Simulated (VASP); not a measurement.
# Y2CF2 (P-3m1) in VASP: notebook

The runs below take Y2CF2 through single point, relaxation of cell and atoms, with PBE+D3(BJ).

All numbers are computed with VASP 6.6.1; they aren't measurements. Logs are shortened: lines on timing, memory, paths and dates and some standing lists are left out, and cuts for length are marked.

### 1 The cell of the first run

The structure is trigonal, space group P-3m1 (No. 164). The conventional cell has a = 3.640 Å, b = 3.640 Å, c = 6.394 Å, α = 90.00°, β = 90.00°, γ = 120.00°. Within 3.1 Å of Y (site symmetry 3m) lie 4 F at 2.37 to 2.59 Å and 3 C at 2.50 Å. C (site symmetry -3m) has 6 Y at 2.50 Å and 6 F at 3.23 Å within 3.3 Å. F (site symmetry 3m) has 4 Y at 2.37 to 2.59 Å and 3 F at 2.57 Å within 3.1 Å.

### 2 Single point, PBE+D3(BJ)

File INCAR:

```
PREC     = Accurate       # precision mode
ENCUT    = 520            # plane-wave cutoff, eV
EDIFF    = 1E-6           # SCF threshold, eV
ISMEAR   = 0              # smearing method
SIGMA    = 0.02           # smearing width, eV
LREAL    = False          # projectors in reciprocal space
LASPH    = True           # aspherical terms in the spheres
NELM     = 100            # most SCF steps
ALGO     = Normal         # electronic algorithm
ISIF     = 2              # what is computed and relaxed
LWAVE    = False          # write WAVECAR
LCHARG   = True           # write CHGCAR
GGA      = PE             # functional
IVDW     = 12             # dispersion correction
LELF     = True           # ELF
LVHAR    = True         
NBANDS   = 28             # bands
```

File KPOINTS:

```
regular mesh
0
Gamma
  9 9 4
```

File POSCAR:

```
Y2CF2
1.0
    3.6400543626      0.0000000000      0.0000000000
   -1.8200271813      3.1523795492      0.0000000000
    0.0000000000      0.0000000000      6.3938996754
Y C F
2 1 2
Direct
    0.3333333333      0.6666666667      0.2113461087
    0.6666666667      0.3333333333      0.7886538913
    0.0000000000      0.0000000000      0.0000000000
    0.3333333333      0.6666666667      0.6156560989
    0.6666666667      0.3333333333      0.3843439011
```

Potentials or basis: VASP PAW PBE potentials, release 64 (Y_sv, C, F).

Launch:

```sh
cat potpaw_PBE.64/Y_sv/POTCAR potpaw_PBE.64/C/POTCAR potpaw_PBE.64/F/POTCAR > POTCAR
mpirun -np 1 vasp_std > vasp.out
```

OUTCAR:

```text
PREC = Accurate
   ENCUT = 520
   EDIFF = 1E-6
   ISMEAR = 0
   LREAL = False
   LASPH = True
   NELM = 100
   ISIF = 2
   GGA = PE
   IVDW = 12
 IVDW          = 12

 ion  position               nearest neighbor table
   1  0.333  0.667  0.211-   5 2.37   5 2.37   5 2.37   3 2.50   3 2.50   3 2.50   4 2.59   2 3.42
                             2 3.42   2 3.42   2 4.25   2 4.25   2 4.25
   2  0.667  0.333  0.789-   4 2.37   4 2.37   4 2.37   3 2.50   3 2.50   3 2.50   5 2.59   1 3.42
                             1 3.42   1 3.42   1 4.25   1 4.25   1 4.25
   3  0.000  0.000  0.000-   1 2.50   2 2.50   2 2.50   1 2.50   2 2.50   1 2.50
   4  0.333  0.667  0.616-   2 2.37   2 2.37   2 2.37   1 2.59
   5  0.667  0.333  0.384-   1 2.37   1 2.37   1 2.37   2 2.59

  LATTYP: Found a hexagonal cell.
 ALAT       =     3.6400543626
 C/A-ratio  =     1.7565396114

  Lattice vectors:

 A1 = (   3.6400543626,   0.0000000000,   0.0000000000)
 A2 = (  -1.8200271813,   3.1523795492,   0.0000000000)
 A3 = (   0.0000000000,   0.0000000000,   6.3938996754)

Analysis of symmetry for initial positions (statically):
=====================================================================
 Subroutine PRICEL returns:
 Original cell was already a primitive cell.

 Routine SETGRP: Setting up the symmetry group for a
 hexagonal supercell.

 Subroutine GETGRP returns: Found 12 space group operations
 (whereof 12 operations were pure point group operations)
 out of a pool of 24 trial point group operations.

The static configuration has the point symmetry D_3d.

Analysis of symmetry for dynamics (positions and initial velocities):
=====================================================================
 Subroutine PRICEL returns:
 Original cell was already a primitive cell.

 Routine SETGRP: Setting up the symmetry group for a
 hexagonal supercell.

 Subroutine GETGRP returns: Found 12 space group operations
 (whereof 12 operations were pure point group operations)
 out of a pool of 24 trial point group operations.

The dynamic configuration has the point symmetry D_3d.

 Subroutine INISYM returns: Found 12 space group operations
 (whereof 12 operations are pure point group operations),
 and found     1 'primitive' translations

----------------------------------------------------------------------------------------

                                     Primitive cell

  volume of cell :      73.3689

  direct lattice vectors                    reciprocal lattice vectors
     3.640054363  0.000000000  0.000000000     0.274721172  0.158610343  0.000000000
    -1.820027181  3.152379549  0.000000000     0.000000000  0.317220685  0.000000000
     0.000000000  0.000000000  6.393899675     0.000000000  0.000000000  0.156399076

  length of vectors
     3.640054363  3.640054363  6.393899675     0.317220685  0.317220685  0.156399076

  position of ions in fractional coordinates (direct lattice)
     0.333333333  0.666666667  0.211346109
     0.666666667  0.333333333  0.788653891
     0.000000000  0.000000000  0.000000000
     0.333333333  0.666666667  0.615656099
     0.666666667  0.333333333  0.384343901

  ion indices of the primitive-cell ions
   primitive index   ion index
                 1           1
                 2           2
                 3           3
                 4           4
                 5           5

----------------------------------------------------------------------------------------

 KPOINTS: regular mesh

Automatic generation of k-mesh.
 Grid dimensions read from file:
 generate k-points for:    9    9    4

 Generating k-lattice:

  Cartesian coordinates                     Fractional coordinates (reciprocal lattice)
     0.030524575  0.017623371  0.000000000     0.111111111  0.000000000  0.000000000
     0.000000000  0.035246743  0.000000000     0.000000000  0.111111111  0.000000000
     0.000000000  0.000000000  0.039099769     0.000000000  0.000000000  0.250000000

  Length of vectors
     0.035246743  0.035246743  0.039099769

  Shift w.r.t. Gamma in fractional coordinates (k-lattice)
     0.000000000  0.000000000  0.000000000

 Subroutine IBZKPT returns following result:
 ===========================================

 Found     43 irreducible k-points:

 Following reciprocal coordinates:
            Coordinates               Weight
  0.000000  0.000000  0.000000      1.000000
  0.111111 -0.000000  0.000000      6.000000
  0.222222 -0.000000  0.000000      6.000000
  0.333333 -0.000000  0.000000      6.000000
  0.444444 -0.000000  0.000000      6.000000
  0.111111  0.111111  0.000000      6.000000
[... 16 lines left out ...]
  0.222222  0.111111  0.250000     12.000000
 -0.111111  0.333333  0.250000     12.000000
 [... further k-points ...]
   k-points           NKPTS =     43   k-points in BZ     NKDIM =     43   number of bands    NBANDS=     28
   number of dos      NEDOS =    301   number of ions     NIONS =      5
   total plane-waves  NPLWV =  37632
   dimension x,y,z NGX =    28 NGY =   28 NGZ =   48
   dimension x,y,z NGXF=    56 NGYF=   56 NGZF=   96
   ions per type =               2   1   2
   NGX,Y,Z   is equivalent  to a cutoff of  12.79, 12.79, 12.48 a.u.
   NGXF,Y,Z  is equivalent  to a cutoff of  25.58, 25.58, 24.96 a.u.
 SYSTEM =  unknown system
   PREC   = accura    normal or accurate (medium, high low for compatibility)
   ISTART =      0    job   : 0-new  1-cont  2-samecut
   ICHARG =      2    charge: 1-file 2-atom 10-const
   ISPIN  =      1    spin polarized calculation?
   LNONCOLLINEAR =      F non collinear calculations
   LSORBIT =      F    spin-orbit coupling
   LASPH  =      T    aspherical Exc in radial PAW
   ENCUT  =  520.0 eV  38.22 Ry    6.18 a.u.   6.77  6.77 11.89*2*pi/ulx,y,z
   NELM   =    100;   NELMIN=  2; NELMDL= -5     # of ELM steps
   EDIFF  = 0.1E-05   stopping-criterion for ELM
   LREAL  =      F    real-space projection
   EDIFFG = 0.1E-04   stopping-criterion for IOM
   NSW    =      0    number of steps for IOM
   IBRION =     -1    ionic relax: 0-MD 1-quasi-New 2-CG
   NFREE  =      0    steps in history (QN), initial steepest desc. (CG)
   ISIF   =      2    stress and relaxation
   ISYM   =      2    0-nonsym 1-usesym 2-fastsym
   POTIM  = 0.5000    time-step for ionic-motion
   TEBEG  =    0.0;   TEEND  =   0.0 temperature during run
   PSTRESS=    0.0 pullay stress
   NELECT =      40.0000    total number of electrons
   NUPDOWN=      -1.0000    fix difference up-down
   EMIN   =  10.00;   EMAX   =-10.00  energy-range for DOS
   EFERMI =   0.00;   METHOD = LEGACY
   ISMEAR =     0;   SIGMA  =   0.02  broadening in eV -4-tet -1-fermi 0-gaus
   EFERMI_NEDOS =   21; number of points for ismear=-14 and -15
   IALGO  =     38    algorithm
   IMIX   =      4    mixing-type and parameters
     AMIX     =   0.40;   BMIX     =  1.00
     AMIX_MAG =   1.60;   BMIX_MAG =  1.00
  volume/ion in A,a.u.               =      14.67        99.02
  Fermi-wavevector in a.u.,A,eV,Ry     =   1.337388  2.527297 24.335472  1.788607
  Thomas-Fermi vector in A             =   2.465941
   LORBIT       =      0    0 simple, 1 ext, 2 COOP (PROOUT), +10 PAW based schemes
   GGA     = PE    functional components
   LHFCALC =     F    Hartree Fock is set to
   AEXX    =    0.0000 exact exchange contribution
   IVDW    =    12    specifies the selected vdW correction
   LEPSILON=     F    determine dielectric tensor
   LRPA    =     F    only Hartree local field effects (RPA)
 non-spin polarized calculation
 Gauss-broadening in eV      SIGMA  =   0.02
  energy-cutoff  :      520.00
  volume of cell :       73.37
 maximum number of plane-waves:      1996
 NGX is ok and might be reduce to    28

 number of electron      40.0000003 magnetization

 Free energy of the ion-electron system (eV)
  ---------------------------------------------------
  ext. energy  EPLUGINS =         0.00000000
  ---------------------------------------------------
  free energy    TOTEN  =       -37.89031324 eV

  energy without entropy =      -37.89031324  energy(sigma->0) =      -37.89031324

 E-fermi :   3.8804     XC(G=0): -10.5347

 val. band max:        3.7983077073   @ k =   0.0000   0.0000   0.5000
 cond. band min:       4.9723409742   @ k =   0.4444  -0.0000   0.0000
 fundamental gap:      1.1740332669
 Fermi energy:         3.8804449834

 k-point     1 :       0.0000    0.0000    0.0000
  band No.  band energies     occupation
      1     -37.7437      2.00000
      2     -37.6761      2.00000
      3     -21.3945      2.00000
      4     -20.5651      2.00000
      5     -17.6445      2.00000
      6     -17.5858      2.00000
[... 20 lines left out ...]
     27       9.0505      0.00000
     28       9.3995      0.00000

 k-point     2 :       0.1111   -0.0000    0.0000
  band No.  band energies     occupation
      1     -37.7364      2.00000
      2     -37.6724      2.00000
      3     -21.3833      2.00000
      4     -20.6111      2.00000
      5     -17.7911      2.00000
      6     -17.6059      2.00000
[... 20 lines left out ...]
     27       9.1724      0.00000
     28       9.4635      0.00000

 k-point     3 :       0.2222   -0.0000    0.0000
  band No.  band energies     occupation
      1     -37.7174      2.00000
      2     -37.6636      2.00000
      3     -21.3525      2.00000
      4     -20.7318      2.00000
      5     -17.9471      2.00000
      6     -17.6528      2.00000
[... 20 lines left out ...]
     27       9.6384      0.00000
     28       9.6843      0.00000

 k-point     4 :       0.3333   -0.0000    0.0000
  band No.  band energies     occupation
      1     -37.6940      2.00000
      2     -37.6551      2.00000
      3     -21.3077      2.00000
      4     -20.8828      2.00000
      5     -18.0157      2.00000
      6     -17.7024      2.00000
[... 578 lines left out ...]
     27       9.3192      0.00000
     28       9.7067      0.00000

 k-point    23 :       0.2222    0.1111    0.2500
  band No.  band energies     occupation
      1     -37.6993      2.00000
      2     -37.6602      2.00000
      3     -21.3307      2.00000
      4     -20.8233      2.00000
      5     -17.9988      2.00000
      6     -17.7196      2.00000
[... 20 lines left out ...]
     27       9.5675      0.00000
     28      10.2820      0.00000

 k-point    24 :      -0.1111    0.3333    0.2500
  band No.  band energies     occupation
      1     -37.6993      2.00000
      2     -37.6602      2.00000
      3     -21.3299      2.00000
      4     -20.8248      2.00000
      5     -17.9859      2.00000
      6     -17.7238      2.00000
[... 20 lines left out ...]
     27       9.6202      0.00000
     28      10.2432      0.00000

 [... further k-points ...]

------------------------ aborting loop because EDIFF is reached ----------------------------------------

 Edisp (eV)   -1.10272

 E8    (eV) :    -0.5020

  FORCE on cell =-STRESS in cart. coord.  units (eV):
  Direction    XX          YY          ZZ          XY          YZ          ZX
  --------------------------------------------------------------------------------------
  -------------------------------------------------------------------------------------
  Total      -0.05924    -0.05924    -0.09269    -0.00000    -0.00000     0.00000
  in kB      -1.29361    -1.29361    -2.02411    -0.00000    -0.00000     0.00000
  external pressure =       -1.54 kB  Pullay stress =        0.00 kB

 VOLUME and BASIS-vectors are now :
 -----------------------------------------------------------------------------
  energy-cutoff  :      520.00
  volume of cell :       73.37
      direct lattice vectors                 reciprocal lattice vectors
     3.640054363  0.000000000  0.000000000     0.274721172  0.158610343  0.000000000
    -1.820027181  3.152379549  0.000000000     0.000000000  0.317220685  0.000000000
     0.000000000  0.000000000  6.393899675     0.000000000  0.000000000  0.156399076

 POSITION                                       TOTAL-FORCE (eV/Angst)
 -----------------------------------------------------------------------------------
     -0.00000      2.10159      1.35133         0.000000     -0.000000     -0.009094
      1.82003      1.05079      5.04257        -0.000000      0.000000      0.009094
      0.00000      0.00000      0.00000         0.000000     -0.000000     -0.000000
     -0.00000      2.10159      3.93644         0.000000      0.000000     -0.002861
      1.82003      1.05079      2.45746        -0.000000     -0.000000      0.002861
 -----------------------------------------------------------------------------------
    total drift:                                0.000000     -0.000000      0.000000

  FREE ENERGIE OF THE ION-ELECTRON SYSTEM (eV)
  ---------------------------------------------------
  free  energy   TOTEN  =       -38.9930327541 eV

  energy  without entropy=      -38.9930327541  energy(sigma->0) =      -38.99303275
```

Wall time 2.8 min (1 thread of Intel Xeon Platinum 8259CL at 2.50GHz (Skylake/Cascade Lake), shared host); peak memory 0.25 GiB.

What came out:

```yaml
Free_energy: -38.9930 eV
Pressure: -0.2 GPa
Largest_force: 0.009 eV/Å
Band_gap_on_the_k_mesh: 1.17 eV (least direct gap 1.32 eV)
Dispersion_energy_per_atom: -0.221 eV
```

Forces in eV/Å, atoms in the order of the input:
```
Y    0.000  0.000 -0.009
Y    0.000  0.000  0.009
C    0.000  0.000  0.000
F    0.000  0.000 -0.003
F    0.000  0.000  0.003
```

Levels at points of the mesh, in eV from the valence-band top:
```csv
k point,band 17,band 18,band 19,band 20,band 21,band 22,band 23,band 24
"(0.00, 0.00, 0.00)",-5.91,-1.28,-0.01,-0.01,3.01,3.01,3.16,4.04
"(0.00, 0.00, 0.50)",-5.40,-1.48,0.00,0.00,3.13,3.13,3.31,4.37
```

A k mesh can miss the band edges.

[end of part 1 of 2]
